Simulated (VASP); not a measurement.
A run of VASP 6.6.1:

File POSCAR:

```
GaSb
1.0
    0.0000000000      3.1071656517      3.1071656517
    3.1071656517      0.0000000000      3.1071656517
    3.1071656517      3.1071656517      0.0000000000
Ga Sb
1 1
Direct
    0.0000000000      0.0000000000      0.0000000000
    0.2500000000      0.2500000000      0.2500000000
```

File INCAR.step1:

```
SYSTEM = GaSb
ALGO = Normal
EDIFF = 1E-6
ENCUT = 400
GGA = PE
GGA_COMPAT = .FALSE.
ISIF = 2
ISMEAR = 0
LASPH = .TRUE.
LCHARG = .TRUE.
LORBIT = 11
LREAL = .FALSE.
LWAVE = .FALSE.
NBANDS = 16
NEDOS = 2001
NELM = 120
PREC = Accurate
SIGMA = 0.1
```

The input KPOINTS.step1:

```
k-points
0
G
  12 12 12
  0 0 0
```

The input INCAR.step2:

```
SYSTEM = GaSb
ALGO = Normal
EDIFF = 1E-6
ENCUT = 400
GGA = PE
GGA_COMPAT = .FALSE.
ICHARG = 11
ISIF = 2
ISMEAR = -5
LASPH = .TRUE.
LCHARG = .FALSE.
LORBIT = 10
LREAL = .FALSE.
LWAVE = .FALSE.
NBANDS = 16
NEDOS = 2001
NELM = 120
PREC = Accurate
SIGMA = 0.1
```

The input KPOINTS.step2:

```
k-points
0
G
  18 18 18
  0 0 0
```

Potentials or basis: VASP PAW PBE potentials, release 64 (Ga_d, Sb).

Launch:

```bash
$ cat potpaw_PBE.64/Ga_d/POTCAR potpaw_PBE.64/Sb/POTCAR > POTCAR
$ cp INCAR.step1 INCAR
$ cp KPOINTS.step1 KPOINTS
$ mpirun -np 1 vasp_std > vasp.out
$ cp INCAR.step2 INCAR
$ cp KPOINTS.step2 KPOINTS
$ mpirun -np 1 vasp_std > vasp.out
```

Hardware: 1 thread of Intel Xeon 8481C, with other jobs on the host.

Question: How long does it take, and how much memory?

Answer: Wall time 120 s on 1 thread of Intel Xeon 8481C, on a shared host, peak memory 0.26 GiB. Counts: k points 195.
